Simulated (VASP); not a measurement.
Wanted: the native input for a VASP 6.6.1 run.

```
Task                   : single point
Functional             : r2SCAN
Potentials or basis    : VASP PAW PBE potentials, release 64 (Ta_pv, N)
Cutoff                 : 660 eV
k mesh                 : 12 × 12 × 16
Occupations            : gaussian, width 0.15 eV
Spin                   : no spin polarisation
Dipole correction      : no
Further INCAR settings : ALGO = Normal; EDIFF = 1e-06; NBANDS = 33
```

The system is TaN.

```xyz
6
Lattice="5.4596 0.0000 0.0000 -2.7298 4.7282 0.0000 0.0000 0.0000 2.9104" Properties=species:S:1:pos:R:3 pbc="T T T"
Ta    0.0000    3.1521    1.4552
Ta    2.7298    1.5761    1.4552
Ta    0.0000    0.0000    0.0000
N     2.1424    0.0000    0.0000
N     1.6586    2.8728    0.0000
N    -1.0712    1.8554    0.0000
```

This cell differs from its parent crystal: strain +0.050 along x and y, +0.000 along z.

These files were run (other wordings do the same):

POSCAR

```
TaN
1.0
    5.4596113163      0.0000000000      0.0000000000
   -2.7298056581      4.7281620947      0.0000000000
    0.0000000000      0.0000000000      2.9103592740
Ta N
3 3
Direct
    0.3333333333      0.6666666667      0.5000000000
    0.6666666667      0.3333333333      0.5000000000
    0.0000000000      0.0000000000      0.0000000000
    0.3924063645      0.0000000000      0.0000000000
    0.6075936355      0.6075936355      0.0000000000
    0.0000000000      0.3924063645      0.0000000000
```

INCAR.step1

```
  ALGO = Normal
  EDIFF = 1E-5
  ENCUT = 660
  GGA = PE
  GGA_COMPAT = F
  ISMEAR = 0
  LASPH = T
  LCHARG = F
  LREAL = F
  LWAVE = T
  NBANDS = 33
  NELM = 120
  PREC = Accurate
  SIGMA = 0.15
```

INCAR.step2

```
  ALGO = Normal
  EDIFF = 1E-6
  ENCUT = 660
  GGA_COMPAT = F
  ISIF = 2
  ISMEAR = 0
  ISTART = 1
  LASPH = T
  LCHARG = T
  LELF = T
  LMIXTAU = T
  LREAL = F
  LVHAR = T
  LWAVE = F
  METAGGA = R2SCAN
  NBANDS = 33
  NELM = 120
  PREC = Accurate
  SIGMA = 0.15
```

KPOINTS

```
k-points
0
Gamma
  12 12 16
```

Potentials or basis: VASP PAW PBE potentials, release 64 (Ta_pv, N).

Launch:

```console
$ cat potpaw_PBE.64/Ta_pv/POTCAR potpaw_PBE.64/N/POTCAR > POTCAR
$ cp INCAR.step1 INCAR
$ mpirun -np 1 vasp_std > vasp.out
$ cp INCAR.step2 INCAR
$ mpirun -np 1 vasp_std > vasp.out
```

Results of the run:

The pressure is -24.4 GPa and the largest force is 0.425 eV/Å. The band gap on the k mesh is zero (bands 24 and 25 overlap by 2.83 eV).

Caveat: the cell differs from its parent crystal (strain +0.050 along x and y, +0.000 along z); the stress differs along the axes, from -31 to -12 GPa; the PAW data sets were made with another functional, which shifts forces and pressure a little; spin-orbit coupling is left out, which moves the levels of the heavy elements.

It took 18 min on 1 thread of AMD EPYC 9R45 96-Core Processor (Zen 5), with other jobs on the host, peak memory 0.55 GiB.
